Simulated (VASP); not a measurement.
Runs of VASP 6.6.1 on CaBeF2. The structure is that of space group Fd-3m (No. 227), or close to it. The cells are those of the table. The cell was generated, and may not be a known phase.

```csv
task,cell,k mesh,cutoff (eV),gap on the mesh (eV),pressure (GPa)
relaxation of cell and atoms,"relaxed from a = 4.673 Å, angles 60.0°, 8 atoms",4 × 4 × 4,600,none,0.0
relaxation of cell and atoms,"relaxed from a = 5.687 Å, angles 60.0°, 8 atoms",8 × 8 × 8,600,none,0.1
single point,"a = 4.673 Å, angles 60.0°, 8 atoms",4 × 4 × 4,520,none,75.0
single point,"a = 5.694 Å, angles 60.0°, 8 atoms",8 × 8 × 8,520,none,(a)
single point,"a = 5.687 Å, angles 60.0°, 8 atoms",4 × 4 × 4,520,none,0.0
```

Alike in all rows: level PBE; potentials or basis VASP PAW PBE potentials, release 64 (Ca_sv, Be, F); no spin polarisation; smearing gaussian 0.1 eV.

**Question.** Fill in the values left out.

**Answer.** (a) -0.1.

Caveats: some runs use coarse meshes; the relaxation stopped at its first step, so nothing moved (at least some runs).

A gap of «none» marks levels without a gap at the run's occupations.

Wall-clock times with 8 atoms in the input: PBE single point (3 runs), 12 to 68 s each; PBE cell relaxation (2 runs), 59 to 79 s each. They ran on one MPI rank of Intel Xeon 6975P-C (Granite Rapids). Launch command: `mpirun -np 1 vasp_std > vasp.out`. The times give a sense of scale, and aren't a controlled comparison. The hosts were shared with other jobs.
